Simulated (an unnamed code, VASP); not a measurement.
# Pt in VASP and in the unnamed code

```
CELL_PARAMETERS angstrom
2.02476 2.02476 0.00000
-2.02476 2.02476 0.00000
0.00000 0.00000 4.04951
ATOMIC_POSITIONS crystal
Pt 0.00000 0.00000 0.00000
Pt 0.50000 0.50000 0.50000
```

Change from the starting cell: equal strain along all axes, cell held, atoms relaxed: +2.0 %.

Alike in both runs: task single point; functional PBE; k mesh 18 × 18 × 14; occupations gaussian, width 0.1 eV; no spin polarisation.

|  | VASP | unnamed code |
| --- | --- | --- |
| version | VASP 6.6.1 | unnamed code |
| potentials or method | VASP PAW PBE potentials, release 64 (Pt) | scalar-relativistic, plane waves, PAW |
| plane-wave cutoff (eV) | 520 | 420 |
| valence electrons in the cell | 20 | 36 |

VASP gave:

```
gap on the k mesh at the Fermi level (eV) : none
pressure (GPa)                            : -12.9
```

Problem. Which values does the unnamed code return?

Solution. gap on the k mesh at the Fermi level (eV): none; pressure (GPa): -12.5.

A gap of «none» marks a metal or a gap that the smearing closes. With one functional, cell and mesh, what is left measures potentials, basis and numerics. VASP's potentials hold 20 valence electrons a cell and the unnamed code's 36, so a difference there can come from the potentials and not from the codes.

Neither program's run includes spin-orbit coupling.

How long it took:

- unnamed code: 11 s of wall time on 1 thread of an Arm Neoverse V2, started by `dft run input.yaml --threads 1 --pin off --max-ram 2560MiB --backend cpu --events-out ev --progress --plain --runs-dir out`.

Each run was timed once on a shared host, so it is rough. A time includes anything else that the run computed. The unnamed code was a development build.
